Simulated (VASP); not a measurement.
System: TiSi12N16 (a cell with a defect).

```
CELL_PARAMETERS angstrom
7.66339 0.00000 0.00000
-3.83169 6.63669 0.00000
0.00000 0.00000 5.85228
ATOMIC_POSITIONS crystal
Si 0.23214 0.82246 0.37687
Si 0.40218 0.22963 0.12918
Si 0.82738 0.59609 0.12740
Si 0.17482 0.40767 0.37747
Si 0.59061 0.76667 0.37438
Si 0.76765 0.17080 0.12757
Si 0.22999 0.82599 0.87105
Si 0.40689 0.23002 0.62431
Si 0.82271 0.58893 0.62116
Si 0.17054 0.40109 0.87131
Si 0.59585 0.76724 0.86949
Si 0.76545 0.17427 0.62180
N 0.33255 0.66507 0.37239
N 0.66495 0.33164 0.12699
N 0.97053 0.66271 0.37751
N 0.28671 0.96528 0.12684
N 0.67482 0.70740 0.12457
N 0.33138 0.30288 0.38066
N 0.03237 0.32298 0.12663
N 0.69137 0.02643 0.37693
N 0.33289 0.66529 0.87167
N 0.66495 0.33156 0.62626
N 0.96529 0.67354 0.87186
N 0.30631 0.97031 0.62169
N 0.66603 0.69357 0.61784
N 0.32252 0.28908 0.87424
N 0.02715 0.33374 0.62131
N 0.71083 0.03151 0.87184
Ti 0.99854 0.99807 0.99921
```

Base run:

```yaml
Program: VASP 6.6.1
Functional: PBEsol
Potentials_or_basis: VASP PAW PBE potentials, release 64 (Si, N, Ti_sv)
Cutoff: 520 eV
k_mesh: 1 × 1 × 1, shifted
Occupations: fermi-dirac, width 0.01 eV
Spin: no spin polarisation
```

Its results: band gap on the k mesh 0.27 eV; pressure -0.7 GPa; largest force 0.249 eV/Å.

The run is repeated on the same cell with these changes: functional from PBEsol to LDA; potentials or basis from VASP PAW PBE potentials, release 64 (Si, N, Ti_sv) to VASP PAW LDA potentials, release 64 (Si, N, Ti_sv). What comes out?

Band gap on the k mesh 0.13 eV; pressure -5.7 GPa; largest force 0.265 eV/Å.

Caveats: the PAW data sets were made with another functional, which shifts forces and pressure a little (at least some runs).

A k mesh can miss the band edges.

Wall times with 29 atoms in the input: PBEsol single point, 5 min on one MPI rank of Intel Xeon (Emerald Rapids); LDA single point, 9.4 min on one MPI rank of Intel Xeon 8481C. Launch command: `mpirun -np 1 vasp_std > vasp.out`. The times give a sense of scale, and aren't a controlled comparison. The hosts were shared with other jobs, which can slow a run.
